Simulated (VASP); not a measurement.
# ZnCd3Se3S (R3m) in VASP: a series of runs

ZnCd3Se3S is run at these levels: PBE; tasks: relaxation of shape and atoms at fixed volume, single point.

Program: VASP 6.6.1. These are calculated values, not measurements. Logs are shortened: lines on timing, memory, paths and dates and some standing lists are left out, and cuts for length are marked.

**1. The cell of the first run**

It takes space group R3m (No. 160, trigonal). The conventional cell has a = 8.159 Å, b = 8.159 Å, c = 9.936 Å, α = 90.00°, β = 90.00°, γ = 120.00°. Within 3.0 Å of Zn (site symmetry 3m) lie 1 S at 2.29 Å and 3 Se at 2.39 Å. Cd (site symmetry m) has 1 S at 2.48 Å and 3 Se at 2.56 to 2.57 Å within 3.3 Å. Within 3.2 Å of Se (site symmetry m) lie 1 Zn at 2.39 Å and 3 Cd at 2.56 to 2.57 Å. S (site symmetry 3m) has 1 Zn at 2.29 Å and 3 Cd at 2.48 Å within 3.0 Å.

**2. Relaxation of shape and atoms at fixed volume, PBE (23.87 Å³/atom)**

Input file INCAR:

```
  ALGO = Normal
  EDIFF = 1E-6
  EDIFFG = -0.01
  ENCUT = 600
  GGA = PE
  IBRION = 2
  ISIF = 4
  ISMEAR = 0
  LASPH = T
  LCHARG = F
  LREAL = F
  LWAVE = F
  NELM = 80
  NSW = 50
  PREC = Accurate
  SIGMA = 0.02
```

Input file KPOINTS:

```
k-points
0
Gamma
  6 6 6
```

Input file POSCAR:

```
ZnCd3Se3S
1.0
    4.0795797520      2.3553464680      3.3119824455
   -4.0795797520      2.3553464680      3.3119824455
    0.0000000000     -4.7106929360      3.3119824455
Zn Cd Se S
1 3 3 1
Direct
    0.9916576010      0.9916576010      0.9916576010
    0.5069000682      0.9959828869      0.5069000682
    0.9959828869      0.5069000682      0.5069000682
    0.5069000682      0.5069000682      0.9959828869
    0.2369009158      0.7632231650      0.2369009158
    0.7632231650      0.2369009158      0.2369009158
    0.2369009158      0.2369009158      0.7632231650
    0.7615543792      0.7615543792      0.7615543792
```

Potentials or basis: VASP PAW PBE potentials, release 64 (Zn, Cd, Se, S).

Launch:

```bash
$ cat potpaw_PBE.64/Zn/POTCAR potpaw_PBE.64/Cd/POTCAR potpaw_PBE.64/Se/POTCAR potpaw_PBE.64/S/POTCAR > POTCAR
$ mpirun -np 1 vasp_std > vasp.out
```

OUTCAR:

```text
EDIFF = 1E-6
   EDIFFG = -0.01
   ENCUT = 600
   GGA = PE
   IBRION = 2
   ISIF = 4
   ISMEAR = 0
   LASPH = T
   LREAL = F
   NELM = 80
   NSW = 50
   PREC = Accurate

 ion  position               nearest neighbor table
   1  0.992  0.992  0.992-   8 2.29   6 2.39   5 2.39   7 2.39
   2  0.507  0.996  0.507-   8 2.48   7 2.56   6 2.56   5 2.57
   3  0.996  0.507  0.507-   8 2.48   7 2.56   5 2.56   6 2.57
   4  0.507  0.507  0.996-   8 2.48   6 2.56   5 2.56   7 2.57
   5  0.237  0.763  0.237-   1 2.39   4 2.56   3 2.56   2 2.57
   6  0.763  0.237  0.237-   1 2.39   4 2.56   2 2.56   3 2.57
   7  0.237  0.237  0.763-   1 2.39   2 2.56   3 2.56   4 2.57
   8  0.762  0.762  0.762-   1 2.29   2 2.48   3 2.48   4 2.48

  LATTYP: Found a trigonal (rhomboedric) cell.
 ALAT       =     5.7584594864
 COS(alpha) =    -0.0038023763

  Lattice vectors:

 A1 = (   4.0795797520,   2.3553464680,   3.3119824455)
 A2 = (  -4.0795797520,   2.3553464680,   3.3119824455)
 A3 = (   0.0000000000,  -4.7106929360,   3.3119824455)

Analysis of symmetry for initial positions (statically):
=====================================================================
 Subroutine PRICEL returns:
 Original cell was already a primitive cell.

 Routine SETGRP: Setting up the symmetry group for a
 trigonal (rhombohedral) supercell.

 Subroutine GETGRP returns: Found  6 space group operations
 (whereof  6 operations were pure point group operations)
 out of a pool of 12 trial point group operations.

The static configuration has the point symmetry C_3v.

Analysis of symmetry for dynamics (positions and initial velocities):
=====================================================================
 Subroutine PRICEL returns:
 Original cell was already a primitive cell.

 Routine SETGRP: Setting up the symmetry group for a
 trigonal (rhombohedral) supercell.

 Subroutine GETGRP returns: Found  6 space group operations
 (whereof  6 operations were pure point group operations)
 out of a pool of 12 trial point group operations.

The dynamic configuration has the point symmetry C_3v.

 Subroutine INISYM returns: Found  6 space group operations
 (whereof  6 operations are pure point group operations),
 and found     1 'primitive' translations

----------------------------------------------------------------------------------------

                                     Primitive cell

  volume of cell :     190.9455

  direct lattice vectors                    reciprocal lattice vectors
     4.079579752  2.355346468  3.311982445     0.122561644  0.070760998  0.100644656
    -4.079579752  2.355346468  3.311982445    -0.122561644  0.070760998  0.100644656
     0.000000000 -4.710692936  3.311982445     0.000000000 -0.141521996  0.100644656

  length of vectors
     5.758459486  5.758459486  5.758459486     0.173660076  0.173660076  0.173660076

  position of ions in fractional coordinates (direct lattice)
     0.991657601  0.991657601  0.991657601
     0.506900068  0.995982887  0.506900068
     0.995982887  0.506900068  0.506900068
     0.506900068  0.506900068  0.995982887
     0.236900916  0.763223165  0.236900916
     0.763223165  0.236900916  0.236900916
     0.236900916  0.236900916  0.763223165
     0.761554379  0.761554379  0.761554379

  ion indices of the primitive-cell ions
   primitive index   ion index
                 1           1
                 2           2
                 3           3
                 4           4
                 5           5
                 6           6
                 7           7
                 8           8

----------------------------------------------------------------------------------------

 KPOINTS: k-points

Automatic generation of k-mesh.
 Grid dimensions read from file:
 generate k-points for:    6    6    6

 Generating k-lattice:

  Cartesian coordinates                     Fractional coordinates (reciprocal lattice)
     0.020426941  0.011793500  0.016774109     0.166666667  0.000000000  0.000000000
    -0.020426941  0.011793500  0.016774109     0.000000000  0.166666667  0.000000000
     0.000000000 -0.023586999  0.016774109     0.000000000  0.000000000  0.166666667

  Length of vectors
     0.028943346  0.028943346  0.028943346

  Shift w.r.t. Gamma in fractional coordinates (k-lattice)
     0.000000000  0.000000000  0.000000000

 Subroutine IBZKPT returns following result:
 ===========================================

 Found     32 irreducible k-points:

 Following reciprocal coordinates:
            Coordinates               Weight
  0.000000  0.000000  0.000000      1.000000
  0.166667 -0.000000  0.000000      6.000000
  0.333333 -0.000000  0.000000      6.000000
  0.500000  0.000000  0.000000      3.000000
  0.166667  0.166667  0.000000      6.000000
  0.333333  0.166667  0.000000     12.000000
[... 16 lines left out ...]
  0.500000  0.500000  0.166667      6.000000
 -0.333333  0.500000  0.166667     12.000000
 [... further k-points ...]
   k-points           NKPTS =     32   k-points in BZ     NKDIM =     32   number of bands    NBANDS=     43
   number of dos      NEDOS =    301   number of ions     NIONS =      8
   total plane-waves  NPLWV = 110592
   dimension x,y,z NGX =    48 NGY =   48 NGZ =   48
   dimension x,y,z NGXF=    96 NGYF=   96 NGZF=   96
   ions per type =               1   3   3   1
   NGX,Y,Z   is equivalent  to a cutoff of  13.86, 13.86, 13.86 a.u.
   NGXF,Y,Z  is equivalent  to a cutoff of  27.72, 27.72, 27.72 a.u.
 SYSTEM =  unknown system
   PREC   = accura    normal or accurate (medium, high low for compatibility)
   ISTART =      0    job   : 0-new  1-cont  2-samecut
   ICHARG =      2    charge: 1-file 2-atom 10-const
   ISPIN  =      1    spin polarized calculation?
   LNONCOLLINEAR =      F non collinear calculations
   LSORBIT =      F    spin-orbit coupling
   LASPH  =      T    aspherical Exc in radial PAW
   ENCUT  =  600.0 eV  44.10 Ry    6.64 a.u.  11.50 11.50 11.50*2*pi/ulx,y,z
   NELM   =     80;   NELMIN=  2; NELMDL= -5     # of ELM steps
   EDIFF  = 0.1E-05   stopping-criterion for ELM
   LREAL  =      F    real-space projection
   EDIFFG = -.1E-01   stopping-criterion for IOM
   NSW    =     50    number of steps for IOM
   IBRION =      2    ionic relax: 0-MD 1-quasi-New 2-CG
   NFREE  =      1    steps in history (QN), initial steepest desc. (CG)
   ISIF   =      4    stress and relaxation
   ISYM   =      2    0-nonsym 1-usesym 2-fastsym
   POTIM  = 0.5000    time-step for ionic-motion
   TEBEG  =    0.0;   TEEND  =   0.0 temperature during run
   PSTRESS=    0.0 pullay stress
   NELECT =      72.0000    total number of electrons
   NUPDOWN=      -1.0000    fix difference up-down
   EMIN   =  10.00;   EMAX   =-10.00  energy-range for DOS
   EFERMI =   0.00;   METHOD = LEGACY
   ISMEAR =     0;   SIGMA  =   0.02  broadening in eV -4-tet -1-fermi 0-gaus
   EFERMI_NEDOS =   21; number of points for ismear=-14 and -15
   IALGO  =     38    algorithm
   IMIX   =      4    mixing-type and parameters
     AMIX     =   0.40;   BMIX     =  1.00
     AMIX_MAG =   1.60;   BMIX_MAG =  1.00
  volume/ion in A,a.u.               =      23.87       161.07
  Fermi-wavevector in a.u.,A,eV,Ry     =   1.182722  2.235020 19.032240  1.398830
  Thomas-Fermi vector in A             =   2.318970
   LORBIT       =      0    0 simple, 1 ext, 2 COOP (PROOUT), +10 PAW based schemes
   GGA     = PE    functional components
   LHFCALC =     F    Hartree Fock is set to
   AEXX    =    0.0000 exact exchange contribution
   IVDW    =     0    specifies the selected vdW correction
   LEPSILON=     F    determine dielectric tensor
   LRPA    =     F    only Hartree local field effects (RPA)
 conjugate gradient relaxation of ions
 non-spin polarized calculation
 Gauss-broadening in eV      SIGMA  =   0.02
  energy-cutoff  :      600.00
  volume of cell :      190.95
 maximum number of plane-waves:      6408
 NGX is ok and might be reduce to    48

--------------------------------------- Ionic step        1  -------------------------------------------

 number of electron      72.0000014 magnetization

 Free energy of the ion-electron system (eV)
  ---------------------------------------------------
  ext. energy  EPLUGINS =         0.00000000
  ---------------------------------------------------
  free energy    TOTEN  =       -22.44469817 eV

  energy without entropy =      -22.44469817  energy(sigma->0) =      -22.44469817

------------------------ aborting loop because EDIFF is reached ----------------------------------------

  FORCE on cell =-STRESS in cart. coord.  units (eV):
  Direction    XX          YY          ZZ          XY          YZ          ZX
  --------------------------------------------------------------------------------------
  -------------------------------------------------------------------------------------
  Total       10.6002311     10.6002311     10.5533681      0.0000000      0.0000000     -0.0000000
  in kB       88.9439496     88.9439496     88.5507341      0.0000000      0.0000000     -0.0000000
  external PRESSURE =      88.8128778 kB  Pullay stress =       0.0000000 kB
[... 69 lines left out ...]
  energy  without entropy=      -22.4449601404  energy(sigma->0) =      -22.44496014

--------------------------------------- Ionic step        3  -------------------------------------------

 number of electron      72.0000013 magnetization

 Free energy of the ion-electron system (eV)
  ---------------------------------------------------
  ext. energy  EPLUGINS =         0.00000000
  ---------------------------------------------------
  free energy    TOTEN  =       -22.44500860 eV

  energy without entropy =      -22.44500860  energy(sigma->0) =      -22.44500860

 E-fermi :   2.0446     XC(G=0):  -9.4450

 val. band max:        1.9242859641   @ k =   0.0000   0.0000   0.0000
 cond. band min:       2.9481392802   @ k =   0.0000   0.0000   0.0000
 fundamental gap:      1.0238533161
 Fermi energy:         2.0446370296

 k-point     1 :       0.0000    0.0000    0.0000
  band No.  band energies     occupation
      1     -11.3247      2.00000
      2     -10.5735      2.00000
      3     -10.5047      2.00000
      4     -10.5047      2.00000
      5      -6.2513      2.00000
      6      -6.2513      2.00000
[... 1093 lines left out ...]
     42       7.4714      0.00000
     43       7.8065      0.00000

 [... further k-points ...]

------------------------ aborting loop because EDIFF is reached ----------------------------------------

  FORCE on cell =-STRESS in cart. coord.  units (eV):
  Direction    XX          YY          ZZ          XY          YZ          ZX
  --------------------------------------------------------------------------------------
  -------------------------------------------------------------------------------------
  Total       10.5824316     10.5824316     10.5836410     -0.0000000      0.0000000     -0.0000000
  in kB       88.7945985     88.7945985     88.8047465     -0.0000000      0.0000000     -0.0000000
  external PRESSURE =      88.7979812 kB  Pullay stress =       0.0000000 kB
[... 23 lines left out ...]
  FREE ENERGIE OF THE ION-ELECTRON SYSTEM (eV)
  ---------------------------------------------------
  free  energy   TOTEN  =       -22.4450085972 eV

  energy  without entropy=      -22.4450085972  energy(sigma->0) =      -22.44500860

 reached required accuracy - stopping structural energy minimisation
```

Run time: 4.7 min. Hardware: 1 thread of AMD EPYC 9R45 (Zen 5), shared host; peak memory 0.52 GiB.

Results:

- Free energy: -22.4450 eV
- Energy gained by relaxing: 0.0 meV/atom
- Ionic steps: 3
- Pressure after relaxing: 8.9 GPa
- Largest force after relaxing: 0.007 eV/Å
- Band gap on the k mesh: 1.02 eV

Forces on the atoms (eV/Å):
```
Zn   0.000  0.000 -0.003
Cd  -0.002  0.001  0.007
Cd   0.002  0.001  0.007
Cd   0.000 -0.002  0.007
Se   0.000  0.000 -0.004
Se   0.000  0.000 -0.004
Se   0.000  0.000 -0.004
S    0.000  0.000 -0.006
```

Step by step:
| step | energy change (eV) | largest force (eV/Å) | pressure (GPa) | volume (Å³) |
| --- | --- | --- | --- | --- |
| 1 | 0.0000 | 0.0448 | 8.88 | 190.95 |
| 2 | -0.0003 | 0.0187 | 8.88 | 190.95 |
| 3 | -0.0003 | 0.0069 | 8.88 | 190.95 |

Final structure:
```yaml
crystal:
  lattice:
    - [4.08023, 2.35572, 3.31093]
    - [-4.08023, 2.35572, 3.31093]
    - [0.00000, -4.71144, 3.31093]
  atoms:
    - { symbol: Zn, position: [0.99159, 0.99159, 0.99159] }
    - { symbol: Cd, position: [0.50702, 0.99591, 0.50702] }
    - { symbol: Cd, position: [0.99591, 0.50702, 0.50702] }
    - { symbol: Cd, position: [0.50702, 0.50702, 0.99591] }
    - { symbol: Se, position: [0.23654, 0.76360, 0.23654] }
    - { symbol: Se, position: [0.76360, 0.23654, 0.23654] }
    - { symbol: Se, position: [0.23654, 0.23654, 0.76360] }
    - { symbol: S, position: [0.76180, 0.76180, 0.76180] }
```

**3. Single point, PBE**

This run uses another cell than the first one, of 31.48 Å³/atom.

Input file INCAR:

```
SYSTEM = ZnCd3Se3S
PREC = Accurate
ENCUT = 500
EDIFF = 1E-6
ISMEAR = 0
SIGMA = 0.15
LREAL = .False.
LASPH = .True.
NELM = 120
ALGO = Normal
ISIF = 2
LWAVE = .False.
LCHARG = .False.
GGA = PE
NBANDS = 46
GGA_COMPAT = .False.
```

Input file KPOINTS:

```
regular mesh
0
Gamma
  2 2 2
  0 0 0
```

Input file POSCAR:

```
ZnCd3Se3S
1.0
    4.4253510133      2.5549776005      3.7125804179
   -4.4253510133      2.5549776005      3.7125804179
    0.0000000000     -5.1099551958      3.7125804215
Zn Cd Se S
1 3 3 1
Direct
    0.9975364210      0.9975364210      0.9975364210
    0.5001960538      0.0044484072      0.0044484072
    0.0044484072      0.5001960538      0.0044484072
    0.0044484072      0.0044484072      0.5001960538
    0.7670161119      0.7670161119      0.2443473287
    0.7670161119      0.2443473287      0.7670161119
    0.2443473287      0.7670161119      0.7670161119
    0.2149901284      0.2149901284      0.2149901284
```

Potentials or basis: VASP PAW PBE potentials, release 64 (Zn, Cd, Se, S).

Launch:

```bash
$ cat potpaw_PBE.64/Zn/POTCAR potpaw_PBE.64/Cd/POTCAR potpaw_PBE.64/Se/POTCAR potpaw_PBE.64/S/POTCAR > POTCAR
$ mpirun -np 1 vasp_std > vasp.out
```

Run time: 58 s. Hardware: 1 thread of Intel Xeon 8481C, shared host; peak memory 0.34 GiB.

Results (log left out):

```
Free energy            : -22.1222 eV
Pressure               : 0.2 GPa
Largest force          : 0.050 eV/Å
Band gap on the k mesh : 0.97 eV
```

Forces on the atoms (eV/Å):
```
Zn   0.000  0.000  0.050
Cd   0.020  0.012  0.003
Cd  -0.020  0.012  0.003
Cd   0.000 -0.024  0.003
Se   0.000 -0.045 -0.020
Se  -0.039  0.023 -0.020
Se   0.039  0.023 -0.020
S    0.000  0.000  0.002
```

Stress tensor (GPa, compression positive):
```
0.23 0.00 0.00
0.00 0.23 0.00
0.00 0.00 0.15
```

Levels at points of the mesh, in eV from the valence-band top:
| k point | band 34 | band 35 | band 36 | band 37 | band 38 | band 39 |
| --- | --- | --- | --- | --- | --- | --- |
| (0.00, 0.00, 0.00) | -0.04 | 0.00 | 0.00 | 0.97 | 3.31 | 3.61 |
| (0.50, 0.00, 0.00) | -0.94 | -0.35 | -0.34 | 2.70 | 3.73 | 4.09 |
| (0.50, 0.50, 0.00) | -0.67 | -0.53 | -0.49 | 3.37 | 3.43 | 3.89 |
| (0.50, 0.50, 0.50) | -0.48 | -0.48 | -0.46 | 2.52 | 2.52 | 2.55 |

Caveat: the k points lie up to 0.50 Å⁻¹ apart.
